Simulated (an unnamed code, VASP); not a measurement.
## Two plane-wave programs on SrCaYSbO6

Contents of INCAR:

```
PREC = Accurate
ENCUT = 600
EDIFF = 1E-6
ISMEAR = 0
SIGMA = 0.01
LREAL = F
LASPH = T
NELM = 120
ALGO = Normal
ISIF = 2
LWAVE = F
LCHARG = F
GGA = PE
NBANDS = 47
GGA_COMPAT = F
```

The input KPOINTS:

```
regular mesh
0
Gamma
  4 4 4
```

File POSCAR:

```
SrCaYSbO6
1.0
    0.0000000000      4.1789750000      4.1789750000
    4.1789750000      0.0000000000      4.1789750000
    4.1789750000      4.1789750000      0.0000000000
Sr Ca Y Sb O
1 1 1 1 6
Direct
    0.2500000000      0.2500000000      0.2500000000
    0.7500000000      0.7500000000      0.7500000000
    0.5000000000      0.5000000000      0.5000000000
    0.0000000000      0.0000000000      0.0000000000
    0.7626230000      0.2373770000      0.2373770000
    0.2373770000      0.7626230000      0.7626230000
    0.7626230000      0.7626230000      0.2373770000
    0.2373770000      0.2373770000      0.7626230000
    0.2373770000      0.7626230000      0.2373770000
    0.7626230000      0.2373770000      0.7626230000
```

Input for the unnamed code:

```yaml
crystal:
  lattice:
    - [0.0, 4.178975, 4.178975]
    - [4.178975, 0.0, 4.178975]
    - [4.178975, 4.178975, 0.0]
  atoms:
    - { symbol: Sr, position: [0.25, 0.25, 0.25] }
    - { symbol: Ca, position: [0.75, 0.75, 0.75] }
    - { symbol: "Y", position: [0.5, 0.5, 0.5] }
    - { symbol: Sb, position: [0.0, 0.0, 0.0] }
    - { symbol: O, position: [0.762623, 0.237377, 0.237377] }
    - { symbol: O, position: [0.237377, 0.762623, 0.762623] }
    - { symbol: O, position: [0.762623, 0.762623, 0.237377] }
    - { symbol: O, position: [0.237377, 0.237377, 0.762623] }
    - { symbol: O, position: [0.237377, 0.762623, 0.237377] }
    - { symbol: O, position: [0.762623, 0.237377, 0.762623] }
kpoints:
  mp_grid:
    grid: [4, 4, 4]
hamiltonian:
  xc: pbe
scf:
  occupations:
    method: fixed
  algorithm: direct_min
output:
  forces: true
basis:
  ecutrho_ratio: 6
```

Alike in both runs: task single point; functional PBE; k mesh 4 × 4 × 4; no spin polarisation.

```csv
,VASP,unnamed code
version,VASP 6.6.1,unnamed code
potentials or method,"VASP PAW PBE potentials, release 64 (Sr_sv, Ca_sv, Y_sv, Sb, O), cutoff 600 eV","plane waves, PAW"
occupations,"gaussian, width 0.01 eV",fixed
valence electrons in the cell,72,82
```

|  | VASP | unnamed code | unnamed code less VASP |
| --- | --- | --- | --- |
| gap on the k mesh at the Fermi level (eV) | 3.35 | 3.38 | +0.027 |
| rms of the force components (eV/Å) | 0.074 | 0.063 | -0.0101 |

Atom by atom the forces differ by 0.010 eV/Å (rms over components). VASP's potentials hold 72 valence electrons a cell and the unnamed code's 82, so a difference there can come from the potentials and not from the codes.

Spin-orbit coupling is off throughout.
